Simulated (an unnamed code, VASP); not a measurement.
Au: VASP beside the unnamed code

```
Au
1.0
     1.50620   -2.47595    0.00000
     1.50620    2.47595    0.00000
     0.00000    0.00000    4.82933
Au
2
Direct
  0.33036 0.66964 0.75000
  0.66964 0.33036 0.25000
```

Change from the starting cell: the structure that the rattled cell fell into.

Alike in both runs: task relaxation of cell and atoms; functional PBE; k mesh 22 × 22 × 12; occupations gaussian, width 0.1 eV; no spin polarisation.

```csv
,VASP,unnamed code
version,VASP 6.6.1,unnamed code
potentials or method,"VASP PAW PBE potentials, release 64 (Au)","scalar-relativistic, plane waves, PAW"
plane-wave cutoff (eV),600,420
valence electrons in the cell,22,38
```

```tsv
	VASP	unnamed code	unnamed code less VASP
gap on the k mesh at the Fermi level, each at its own relaxed structure (eV)	none	none	-
relaxed volume (Å³/atom)	17.99	18.01	+0.020
relaxed length of the cell vector where the two differ most in proportion (Å)	2.910	2.918	+0.0074
```

A gap of «none» marks a metal or a gap that the smearing closes. VASP's potentials hold 22 valence electrons a cell and the unnamed code's 38, so a difference there can come from the potentials and not from the codes.

Spin-orbit coupling is off throughout.

How long it took:

- unnamed code: 174 s of wall time on 1 thread of an Arm Neoverse V2, started by `dft run input.yaml --threads 1 --pin off --max-ram 2560MiB --backend cpu --events-out ev --progress --plain --runs-dir out`.

Each run was timed once on a shared host, so it is rough. The unnamed code's time covers its whole relaxation, of 7 steps. The unnamed code was a development build.
